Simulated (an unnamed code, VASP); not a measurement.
## One calculation of H3CF, two programs

```
H C F
1.0
     4.22075    0.00000   -0.34443
     0.00000    7.99855    0.00000
    -3.36068    0.00000    7.14207
H C F
12 4 4
Direct
  0.15684 0.64831 0.37490
  0.84316 0.14831 0.12510
  0.84316 0.35169 0.62510
  0.15684 0.85169 0.87490
  0.89377 0.63709 0.11190
  0.10623 0.13709 0.38810
  0.10623 0.36291 0.88810
  0.89377 0.86291 0.61190
  0.72533 0.54066 0.25799
  0.27467 0.04066 0.24201
  0.27467 0.45934 0.74201
  0.72533 0.95934 0.75799
  0.88199 0.64528 0.24731
  0.11801 0.14528 0.25269
  0.11801 0.35472 0.75269
  0.88199 0.85472 0.74731
  0.70322 0.79570 0.24320
  0.29678 0.29570 0.25680
  0.29678 0.20430 0.75680
  0.70322 0.70430 0.74320
```

Alike in both runs: functional PBE; k mesh 2 × 2 × 2; occupations fermi-dirac, width 0.02 eV; no spin polarisation.

The unnamed code relaxed the structure, and its values are those at the end. VASP's run is a single point on that final structure, the one shown.

|  | VASP | unnamed code |
| --- | --- | --- |
| version | VASP 6.6.1 | unnamed code |
| potentials or method | VASP PAW PBE potentials, release 64 (H, C, F) | PAW plane waves |
| plane-wave cutoff (eV) | 600 | 420 |
| valence electrons in the cell | 56 | 56 |

The unnamed code gave:

```
gap on the k mesh at the Fermi level (eV) : 6.89
pressure (GPa)                            : 0.0
rms of the force components (eV/Å)        : 0.001
```

Problem. Which values does VASP return?

Solution. gap on the k mesh at the Fermi level (eV): 6.89; pressure (GPa): 0.1; rms of the force components (eV/Å): 0.099.

The k mesh is coarse, so the values compare programs but aren't converged.

Run times:

- unnamed code: 16 s of wall time on 6 threads of an AMD EPYC 9R45 (Zen 5), started by `dft run input.yaml --threads 6 --pin off --max-ram 14336MiB --backend cpu --events-out ev --progress --plain --runs-dir out`.

Each run was timed once on a shared host, so it is rough. The unnamed code's time covers its whole relaxation, of 37 steps. The unnamed code was a development build. These times show the scale of the cost.
